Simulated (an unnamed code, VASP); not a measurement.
# One calculation of Mg, two programs

Contents of INCAR:

```
SYSTEM = Mg
  PREC = Accurate
  ENCUT = 600
  EDIFF = 1E-7
  ISMEAR = 0
  SIGMA = 0.1
  LREAL = .FALSE.
  LASPH = .TRUE.
  NELM = 80
  ALGO = Normal
  ISIF = 3
  LWAVE = .FALSE.
  LCHARG = .FALSE.
  GGA = PE
  IBRION = 2
  NSW = 90
  EDIFFG = -0.025
```

Contents of KPOINTS:

```
regular mesh
0
G
  12 12 4
  0 0 0
```

The input POSCAR:

```
Mg
1.0
    3.1093217266      0.0000000000      0.0000000000
   -1.5546608633      2.6927516037      0.0000000000
    0.0000000000      0.0000000000     11.7141001457
Mg
4
Direct
    0.6666666667      0.3333333333      0.0000000000
    0.0000000000      0.0000000000      0.7661020815
    0.0000000000      0.0000000000      0.5000000000
    0.0000000000      0.0000000000      0.2338979185
```

Input for the unnamed code:

```yaml
crystal:
  lattice:
    - [3.1093217266, 0.0, 0.0]
    - [-1.5546608633, 2.6927516037, 0.0]
    - [0.0, 0.0, 11.7141001457]
  atoms:
    - { symbol: Mg, position: [0.6666666667, 0.3333333333, 0.0] }
    - { symbol: Mg, position: [0.0, 0.0, 0.7661020815] }
    - { symbol: Mg, position: [0.0, 0.0, 0.5] }
    - { symbol: Mg, position: [0.0, 0.0, 0.2338979185] }
basis:
  ecutwfc: 420
kpoints:
  mp_grid: { grid: [12, 12, 4] }
hamiltonian:
  xc: pbe
scf:
  occupations: { method: gaussian, width: 0.1 }
output:
  forces: true
  stress: true
  eigenvalues: true
relax:
  adjacent_minimum: "off"
  f_tol: 0.025
  max_steps: 70
  cell: { stress_tol: 0.12 }
```

Alike in both runs: task relaxation of cell and atoms; functional PBE; k mesh 12 × 12 × 4; occupations gaussian, width 0.1 eV; no spin polarisation.

|  | VASP | unnamed code |
| --- | --- | --- |
| version | VASP 6.6.1 | unnamed code |
| potentials or method | VASP PAW PBE potentials, release 64 (Mg), cutoff 600 eV | scalar-relativistic, plane waves, PAW |
| valence electrons in the cell | 8 | 40 |

|  | VASP | unnamed code | unnamed code less VASP |
| --- | --- | --- | --- |
| gap on the k mesh at the Fermi level, each at its own relaxed structure (eV) | none | none | - |
| relaxed volume (Å³/atom) | 24.37 | 24.30 | -0.063 |
| relaxed cell length with the largest relative difference (Å) | 3.143 | 3.138 | -0.0051 |

A gap of «none» marks a metal or a gap that the smearing closes. VASP's potentials hold 8 valence electrons a cell and the unnamed code's 40, so a difference there can come from the potentials and not from the codes.

Time and hardware:

- unnamed code: 44 s of wall time on 2 threads of an Intel Xeon at 2.5 GHz (Skylake/Cascade Lake), started by `dft run input.yaml --threads 2 --pin off --max-ram 5120MiB --backend cpu --events-out ev --progress --plain --runs-dir out`.

Each time is that of a single run on a host shared with other jobs, which can slow it. The unnamed code's time covers its whole relaxation, of 4 steps. The unnamed code was a development build. These times show the scale of the cost.
